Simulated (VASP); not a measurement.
Input of a VASP 6.6.1 run:

INCAR

```
SYSTEM = HC4
  PREC = Accurate
  ENCUT = 520
  EDIFF = 1E-7
  ISMEAR = 0
  SIGMA = 0.1
  LREAL = .False.
  LASPH = .True.
  NELM = 80
  ALGO = Normal
  ISIF = 2
  LWAVE = .False.
  LCHARG = .True.
  LDIPOL = .True.
  IDIPOL = 3
  DIPOL = 0.5 0.5 0.234
  GGA = PE
  IVDW = 12
  LELF = .True.
  LVHAR = .True.
  LVACPOTAV = .True.
  NBANDS = 28
```

The input KPOINTS:

```
Automatic mesh
0
Gamma
  6 6 1
  0 0 0
```

POSCAR

```
HC4
1.0
    4.9314011428      0.0000000001      0.0000000000
   -2.4657005715      4.2707186659      0.0000000000
    0.0000000000      0.0000000000     18.0000000000
C H
8 2
Direct
    0.1666666667      0.3333333333      0.2222222222
    0.1666666667      0.8333333333      0.2222222222
    0.6666666667      0.3333333333      0.2222222222
    0.6666666667      0.8333333333      0.2222222222
    0.3333333333      0.1666666667      0.2222222222
    0.3333333333      0.6666666667      0.2222222222
    0.8333333333      0.1666666667      0.2222222222
    0.8333333333      0.6666666667      0.2222222222
    0.1568211181      0.1568221095      0.2827777778
    0.3431788819      0.3431778905      0.2827777778
```

Potentials or basis: VASP PAW PBE potentials, release 64 (C, H).

Run with:

```console
$ cat potpaw_PBE.64/C/POTCAR potpaw_PBE.64/H/POTCAR > POTCAR
$ mpirun -np 1 vasp_std > vasp.out
```

Task: What does it give for the largest force?

Result: 5.374 eV/Å.

Task: Estimate the dispersion energy per atom.

Result: -0.080 eV.

Task: What does it give for the band gap on the k mesh?

Result: Zero (bands 17 and 18 overlap by 0.88 eV).

Forces in eV/Å, atoms in the order of the input:
```
C   -3.883  2.242 -2.964
C   -0.396 -0.849 -0.545
C    0.537  0.768 -0.545
C   -0.346  0.200  0.066
C    3.883 -2.242 -2.964
C    0.396  0.849 -0.545
C   -0.537 -0.768 -0.545
C    0.346 -0.200  0.066
H   -0.079 -0.137  3.987
H    0.079  0.137  3.987
```

Run time: the PBE+D3(BJ) single point behind this (10 atoms in its input) took 7 min of wall time on one MPI rank of Intel Xeon 6975P-C (Granite Rapids). The host was shared with other jobs, which can slow a run.
